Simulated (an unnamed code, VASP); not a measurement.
**One calculation of C, two programs**

```
C
1.0
     2.48962    0.00000    0.00000
    -1.24481    2.15608    0.00000
     0.00000    0.00000    8.21427
C
8
Direct
  0.99339 0.98678 0.09294
  0.00661 0.01322 0.59294
  0.00661 0.01322 0.40706
  0.99339 0.98678 0.90706
  0.32786 0.65571 0.15554
  0.67214 0.34429 0.65554
  0.33881 0.67762 0.34446
  0.66119 0.32238 0.84446
```

Change from the starting cell: mode 4 frozen in at +0.000 Å and mode 5 at -0.029 Å (largest displacements).

Alike in both runs: task single point; functional LDA; k mesh 12 × 12 × 4; occupations gaussian, width 0.05 eV; no spin polarisation.

|  | VASP | unnamed code |
| --- | --- | --- |
| version | VASP 6.6.1 | unnamed code |
| potentials or method | VASP PAW LDA potentials, release 64 (C), cutoff 520 eV | scalar-relativistic, plane waves, PAW |
| valence electrons in the cell | 32 | 32 |

```csv
,VASP,unnamed code,unnamed code less VASP
gap on the k mesh at the Fermi level (eV),4.58,4.60,+0.012
least direct gap on the mesh (eV),5.32,5.33,+0.002
pressure (GPa),1.7,0.0,-1.72
"traceless stress, the component that is largest in VASP (GPa)",0.07,0.06,-0.005
rms of the force components (eV/Å),0.103,0.104,+0.0003
```

LDA's correlation is that of Perdew and Zunger in VASP and of Perdew and Wang (1992) in the unnamed code. Atom by atom the forces differ by 0.003 eV/Å (rms over components).

How long it took:

- unnamed code: 18 s of wall time on 2 threads of an Arm Neoverse N1, started by `dft run input.yaml --threads 2 --pin off --max-ram 4096MiB --backend cpu --events-out ev --progress --plain --runs-dir out`.

Each run was timed once on a host shared with other jobs, which can slow it. A run may also have computed things that aren't shown. The unnamed code was a development build. These times show the scale of the cost.
